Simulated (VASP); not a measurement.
Set up this calculation in VASP 6.6.1, as the native input.

| Item | Value |
| --- | --- |
| Task | single point |
| Functional | r2SCAN |
| Potentials or basis | VASP PAW PBE potentials, release 64 (H, Y_sv, C) |
| Cutoff | 580 eV |
| k mesh | 4 × 6 × 4, shifted |
| Occupations | gaussian, width 0.0108 eV |
| Spin | no spin polarisation |
| Dipole correction | no |
| Further INCAR settings | ALGO = Normal; EDIFF = 1e-06; NBANDS = 22 |

System: Y2H2C.

```xyz
5
Lattice="4.6533 0.3212 0.1283 0.0037 3.2169 -0.0903 -0.1139 0.0836 4.9428" Properties=species:S:1:pos:R:3 pbc="T T T"
H     3.2533    0.4318    2.3149
H     4.4470    3.3510    0.7898
Y     3.5045    1.6107    4.2605
Y     1.1514    2.8830    2.4499
C     3.6892    2.0689    1.7833
```

These files were run (other wordings do the same):

POSCAR

```
Y2H2C
1.0
    4.6533020000      0.3211980000      0.1283380000
    0.0036730000      3.2169480000     -0.0903310000
   -0.1139280000      0.0836210000      4.9428030000
H Y C
2 2 1
Direct
    0.7101440000      0.0516160000      0.4508400000
    0.9586470000      0.9420020000      0.1521170000
    0.7735880000      0.4013740000      0.8492020000
    0.2591130000      0.8572110000      0.5045980000
    0.8009440000      0.5540390000      0.3501140000
```

INCAR.step1

```
SYSTEM = Y2H2C
PREC = Accurate ; ENCUT = 580
ISMEAR = 0 ; SIGMA = 0.0108
LREAL = .False. ; LASPH = .True.
NELM = 120 ; NBANDS = 22
GGA = PE ; ALGO = Normal
EDIFF = 1E-5 ; LWAVE = .True.
LCHARG = .False. ; GGA_COMPAT = .False.
```

INCAR.step2

```
SYSTEM = Y2H2C
PREC = Accurate ; ENCUT = 580
EDIFF = 1E-6 ; ISMEAR = 0
SIGMA = 0.0108 ; LREAL = .False.
LASPH = .True. ; NELM = 120
ALGO = Normal ; ISIF = 2
LWAVE = .False. ; LCHARG = .False.
METAGGA = R2SCAN ; LMIXTAU = .True.
NBANDS = 22 ; ISTART = 1
GGA_COMPAT = .False.
```

KPOINTS

```
Automatic mesh
0
Gamma
  4 6 4
  0.5 0 0
```

Potentials or basis: VASP PAW PBE potentials, release 64 (H, Y_sv, C).

Launch:

```console
$ cat potpaw_PBE.64/H/POTCAR potpaw_PBE.64/Y_sv/POTCAR potpaw_PBE.64/C/POTCAR > POTCAR
$ cp INCAR.step1 INCAR
$ mpirun -np 1 vasp_std > vasp.out
$ cp INCAR.step2 INCAR
$ mpirun -np 1 vasp_std > vasp.out
```

It gave:

The pressure is 0.3 GPa. The largest force is 2.655 eV/Å and the band gap on the k mesh is zero (bands 14 and 15 overlap by 0.21 eV).

Caveat: the PAW data sets were made with another functional, which shifts forces and pressure a little.

Wall time 7 min on 1 thread of Intel Xeon 8481C (shared host), peak memory 0.28 GiB.
